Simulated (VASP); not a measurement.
The system is Si4Cl.

```
CELL_PARAMETERS angstrom
4.37192 0.00000 0.00000
0.00000 4.37192 0.00000
0.00000 0.00000 4.37192
ATOMIC_POSITIONS crystal
Si 0.50000 0.50000 0.50000
Si 0.00000 0.50000 0.50000
Si 0.50000 0.00000 0.50000
Si 0.50000 0.50000 0.00000
Cl 0.00000 0.00000 0.00000
```

The cell was generated, and may not be a known phase.

| Quantity | Value |
| --- | --- |
| Program | VASP 6.6.1 |
| Task | relaxation of cell and atoms |
| Functional | PBE |
| Potentials or basis | VASP PAW PBE potentials, release 64 (Si, Cl) |
| Cutoff | 500 eV |
| k mesh | 4 × 4 × 4 |
| Occupations | gaussian, width 0.2 eV |
| Spin | no spin polarisation |

At the start: pressure 20.7 GPa; volume 16.71 Å³/atom.

Q: How do energy, volume and symmetry change on relaxing?

A: Over 3 steps the energy falls by 222.1 meV/atom and the volume is 20.98 Å³/atom (+25.5 %); space group Pm-3m (No. 221, to 0.1 Å) before and after.

Step by step:
| step | energy change (eV) | largest force (eV/Å) | pressure (GPa) | volume (Å³) |
| --- | --- | --- | --- | --- |
| 1 | 0.0000 | 0.0000 | 20.72 | 83.56 |
| 2 | -1.0463 | 0.0000 | -2.57 | 112.53 |
| 3 | -1.1103 | 0.0000 | 0.14 | 104.90 |

Final structure:
```xyz
5
Lattice="4.7162 0.0000 0.0000 0.0000 4.7162 0.0000 0.0000 0.0000 4.7162" Properties=species:S:1:pos:R:3 pbc="T T T"
Si    2.3581    2.3581    2.3581
Si    0.0000    2.3581    2.3581
Si    2.3581    0.0000    2.3581
Si    2.3581    2.3581    0.0000
Cl    0.0000    0.0000    0.0000
```

Caveat: the volume moved by over 15 % at a fixed basis, so the end points are rough; an odd number of electrons without spin polarisation forces a metal; a magnetic or distorted state may lie lower.

Timing: the PBE cell relaxation behind this (5 atoms in its input) needed 26 s of wall time on one MPI rank of Intel Xeon 8481C. Command: `mpirun -np 1 vasp_std > vasp.out`. The host was shared with other jobs, which can slow a run.
